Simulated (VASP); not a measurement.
Wanted: the native input for a VASP 6.6.1 run.

| Property | Result |
| --- | --- |
| Task | single point |
| Functional | PBE |
| Potentials or basis | VASP PAW PBE potentials, release 64 (Al, Sc_sv, N) |
| Cutoff | 600 eV |
| k mesh | 6 × 6 × 2 |
| Occupations | gaussian, width 0.01 eV |
| Spin | no spin polarisation |
| Dipole correction | no |
| Further INCAR settings | ALGO = Normal; EDIFF = 1e-06; NBANDS = 20 |

The structure of ScAlN2 lies in POSCAR:

```
ScAlN2
1.0
    3.2076430743      0.0000000000      0.0000000000
   -1.6038215371      2.7779003886      0.0000000000
    0.0000000000      0.0000000000      4.9883390852
Al Sc N
1 1 2
Direct
    0.3333333333      0.6666666667     -0.0010057902
    0.6666666667      0.3333333333      0.4856997081
    0.3333333333      0.6666666667      0.3620601104
    0.6666666667      0.3333333333      0.9032459717
```

The input as run:

INCAR

```
SYSTEM = ScAlN2
  PREC = Accurate
  ENCUT = 600
  EDIFF = 1E-6
  ISMEAR = 0
  SIGMA = 0.01
  LREAL = .FALSE.
  LASPH = .TRUE.
  NELM = 120
  ALGO = Normal
  ISIF = 2
  LWAVE = .FALSE.
  LCHARG = .TRUE.
  GGA = PE
  LELF = .TRUE.
  LVHAR = .TRUE.
  NBANDS = 20
  GGA_COMPAT = .FALSE.
```

KPOINTS

```
Automatic mesh
0
G
  6 6 2
  0 0 0
```

Potentials or basis: VASP PAW PBE potentials, release 64 (Al, Sc_sv, N).

Run with:

```bash
$ cat potpaw_PBE.64/Al/POTCAR potpaw_PBE.64/Sc_sv/POTCAR potpaw_PBE.64/N/POTCAR > POTCAR
$ mpirun -np 1 vasp_std > vasp.out
```

It gave:

* Pressure: 25.6 GPa
* Largest force: 0.675 eV/Å
* Band gap on the k mesh: 3.30 eV

Caveat: the k points lie up to 0.63 Å⁻¹ apart.

Wall time 10 s on 1 thread of Intel(R) Xeon(R) 6975P-C (Granite Rapids), with other jobs on the host, peak memory 0.18 GiB.
